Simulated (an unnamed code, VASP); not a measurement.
This is a calculation of TiSe2 for VASP 6.6.1.

Contents of INCAR:

```
PREC = Accurate
ENCUT = 500
EDIFF = 1E-6
ISMEAR = -1
SIGMA = 0.05
LREAL = F
LASPH = T
NELM = 120
ALGO = Normal
ISIF = 2
LWAVE = F
LCHARG = F
GGA = VW
NBANDS = 19
GGA_COMPAT = F
```

The input KPOINTS:

```
Automatic mesh
0
Gamma
  9 9 5
```

POSCAR

```
TiSe2
1.0
    3.5122677413      0.0000000000      0.0000000000
   -1.7561338707      3.0417130889      0.0000000000
    0.0000000000      0.0000000000      5.9637034838
Se Ti
2 1
Direct
    0.6666666667      0.3333333333      0.7448000000
    0.3333333333      0.6666666667      0.2552000000
    0.0000000000      0.0000000000      0.0000000000
```

Potentials or basis: VASP PAW PBE potentials, release 64 (Se, Ti_sv).

Command:

```bash
$ cat potpaw_PBE.64/Se/POTCAR potpaw_PBE.64/Ti_sv/POTCAR > POTCAR
$ mpirun -np 1 vasp_std > vasp.out
```

Q: Set up the same calculation for the unnamed code. Potentials there: unnamed-code PAW.

A: As run (the cutoff follows the program's own potentials):

Contents of input.yaml:

```yaml
crystal:
  lattice:
    - [3.5122677413, 0.0, 0.0]
    - [-1.7561338707, 3.0417130889, 0.0]
    - [0.0, 0.0, 5.9637034838]
  atoms:
    - { symbol: Se, position: [0.6666666667, 0.3333333333, 0.7448] }
    - { symbol: Se, position: [0.3333333333, 0.6666666667, 0.2552] }
    - { symbol: Ti, position: [0.0, 0.0, 0.0] }
hamiltonian:
  xc: { exchange: slater, correlation: vwn5 }
  pseudopotentials: { kind: paw }
kpoints:
  mp_grid: { grid: [9, 9, 5] }
scf:
  occupations: { method: fermi_dirac, width: 0.05 }
output:
  forces: true
  stress: true
  eigenvalues: true
```

Potentials or basis: unnamed-code PAW.

Run with:

```sh
$ dft run input.yaml --threads 2 --pin off --max-ram 5120MiB --backend cpu --events-out ev --progress --plain --runs-dir out
```

Both were run:

|  | VASP | unnamed code | unnamed code less VASP |
| --- | --- | --- | --- |
| gap on the k mesh at the Fermi level (eV) | none | none | - |
| pressure (GPa) | -3.1 | -3.3 | -0.21 |
| traceless stress, the component that is largest in VASP (GPa) | 0.80 | 0.77 | -0.023 |
| rms of the force components (eV/Å) | 0.027 | 0.043 | +0.0156 |

VASP's potentials were made for PBE, not for SVWN5. Atom by atom the forces differ by 0.016 eV/Å (rms over components). A gap of «none» marks a metal or a gap that the smearing closes. The functional is the same, so the differences come from potentials, cutoffs and numerics. VASP's potentials hold 24 valence electrons a cell and the unnamed code's 44, so a difference there can come from the potentials and not from the codes.

Run times:

- unnamed code: 1.8 s of wall time on 2 threads of an Arm Neoverse V2, started by `dft run input.yaml --threads 2 --pin off --max-ram 5120MiB --backend cpu --events-out ev --progress --plain --runs-dir out`.

Each run was timed once on a host shared with other jobs, which can slow it. A run may also have computed things that aren't shown. The unnamed code was a development build.
